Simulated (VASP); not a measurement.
Input of a VASP 6.6.1 run:

File POSCAR:

```
PbSeS
1.0
    3.8939893738      0.0000000000      0.0000000000
   -1.9469946869      3.3722937198      0.0000000000
    0.0000000000      0.0000000000     30.1315814032
Pb S Se
1 1 1
Direct
    0.0000000000      0.0000000000      0.3004200915
    0.3333333333      0.6666666667      0.3505144933
    0.6666666667      0.3333333333      0.2451352112
```

Contents of INCAR.step1:

```
  PREC = Accurate
  ENCUT = 520
  EDIFF = 1E-5
  ISMEAR = 0
  SIGMA = 0.01
  LREAL = False
  LASPH = True
  NELM = 60
  ALGO = Normal
  ISIF = 2
  LWAVE = True
  LDIPOL = True
  IDIPOL = 3
  DIPOL = 0.5 0.5 0.299
  NBANDS = 20
  GGA = PE
```

Contents of INCAR.step2:

```
  PREC = Accurate
  ENCUT = 520
  EDIFF = 1E-6
  ISMEAR = 0
  SIGMA = 0.01
  LREAL = False
  LASPH = True
  NELM = 60
  ALGO = Normal
  ISIF = 2
  LWAVE = False
  LCHARG = True
  LDIPOL = True
  IDIPOL = 3
  DIPOL = 0.5 0.5 0.299
  GGA = PE
  LHFCALC = True
  AEXX = 0.25
  PRECFOCK = Normal
  LELF = True
  LVHAR = True
  LVACPOTAV = True
  NBANDS = 20
  ISTART = 1
```

File KPOINTS:

```
Automatic mesh
0
Gamma
  6 6 1
```

Potentials or basis: VASP PAW PBE potentials, release 64 (Pb_d, S, Se).

Launch:

```console
$ cat potpaw_PBE.64/Pb_d/POTCAR potpaw_PBE.64/S/POTCAR potpaw_PBE.64/Se/POTCAR > POTCAR
$ cp INCAR.step1 INCAR
$ mpirun -np 1 vasp_std > vasp.out
$ cp INCAR.step2 INCAR
$ mpirun -np 1 vasp_std > vasp.out
```

Task: Estimate the band gap on the k mesh.

Result: 1.48 eV (least direct gap 1.86 eV).

Task: Predict the largest force.

Result: 0.301 eV/Å.

Forces on the atoms (eV/Å):
```
Pb   0.000  0.000  0.011
S    0.000  0.000 -0.301
Se   0.000  0.000  0.290
```

Caveat: the PAW data sets were made with another functional, which shifts forces and pressure a little; spin-orbit coupling is left out, which moves the levels of the heavy elements.

Time and hardware: the PBE0 single point behind this (3 atoms in its input) took 42 min on one MPI rank of Intel Xeon Platinum 8488C (Sapphire Rapids). The host was shared with other jobs, which can slow a run.
